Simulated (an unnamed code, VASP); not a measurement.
Mg3CdS4 in VASP and in the unnamed code

```xyz
8
Lattice="3.7523 0.0000 0.0000 0.0000 3.7523 0.0000 0.0000 0.0000 10.6324" Properties=species:S:1:pos:R:3 pbc="T T T"
Mg    0.0000    0.0000    7.9276
Mg    0.0000    0.0000    2.7048
Mg    1.8761    1.8761    5.3162
Cd    1.8761    1.8761    0.0000
S     0.0000    0.0000    0.0000
S     1.8761    1.8761    2.7308
S     0.0000    0.0000    5.3162
S     1.8761    1.8761    7.9016
```

Alike in both runs: task single point; functional PBE; k mesh 8 × 8 × 4; occupations gaussian, width 0.02 eV; no spin polarisation.

|  | VASP | unnamed code |
| --- | --- | --- |
| version | VASP 6.6.1 | unnamed code |
| potentials or method | VASP PAW PBE potentials, release 64 (Mg, Cd, S) | scalar-relativistic, plane waves, PAW |
| plane-wave cutoff (eV) | 520 | 420 |
| valence electrons in the cell | 42 | 74 |

|  | VASP | unnamed code | unnamed code less VASP |
| --- | --- | --- | --- |
| gap on the k mesh at the Fermi level (eV) | 1.04 | 1.05 | +0.007 |
| least direct gap on the mesh (eV) | 1.85 | 1.86 | +0.016 |
| pressure (GPa) | -0.1 | 0.0 | +0.07 |
| rms of the force components (eV/Å) | 0.008 | 0.000 | -0.0072 |

Atom by atom the forces differ by 0.008 eV/Å (rms over components). VASP's potentials hold 42 valence electrons a cell and the unnamed code's 74, so a difference there can come from the potentials and not from the codes.

Cost of the runs:

- unnamed code: 32 s of wall time on 4 threads of an Arm Neoverse V2, started by `dft run input.yaml --threads 4 --pin off --max-ram 8192MiB --backend cpu --events-out ev --progress --plain --runs-dir out`.

Each time is that of a single run on a shared host, so it is rough. A time includes anything else that the run computed. The unnamed code was a development build.
